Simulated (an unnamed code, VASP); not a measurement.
## Ge: VASP beside the unnamed code

```
Ge
1.0
     4.93903    0.00000    0.00000
     0.00000    4.93903    0.00000
     0.00000    0.00000    2.30731
Ge
3
Direct
  0.00000 0.00000 0.00000
  0.00000 0.50000 0.00000
  0.50000 0.00000 0.00000
```

Alike in both runs: task relaxation of cell and atoms; functional PBE; k mesh 4 × 4 × 8; occupations gaussian, width 0.1 eV; no spin polarisation.

|  | VASP | unnamed code |
| --- | --- | --- |
| version | VASP 6.6.1 | unnamed code |
| potentials or method | VASP PAW PBE potentials, release 64 (Ge_d), cutoff 600 eV | scalar-relativistic, plane waves, PAW |
| valence electrons in the cell | 42 | 42 |

VASP gave:

```
gap on the k mesh at the Fermi level, each at its own relaxed structure (eV) : none
relaxed volume (Å³/atom)                                                     : 24.24
relaxed cell length with the largest relative difference (Å)                 : 5.268
```

Q: What did the unnamed code give for the same quantities?

A: gap on the k mesh at the Fermi level, each at its own relaxed structure (eV): none; relaxed volume (Å³/atom): 24.26; relaxed cell length with the largest relative difference (Å): 5.270.

A gap of «none» marks a metal or a gap that the smearing closes.

Noted on VASP's run: the volume moved by over 15 %.

Run times:

- unnamed code: 19 s of wall time on 1 thread of an Arm Neoverse V2, started by `dft run input.yaml --threads 1 --pin off --max-ram 2048MiB --backend cpu --events-out ev --progress --plain --runs-dir out`.

Each run was timed once on a host shared with other jobs, which can slow it. The unnamed code's time covers its whole relaxation, of 8 steps. The unnamed code was a development build.
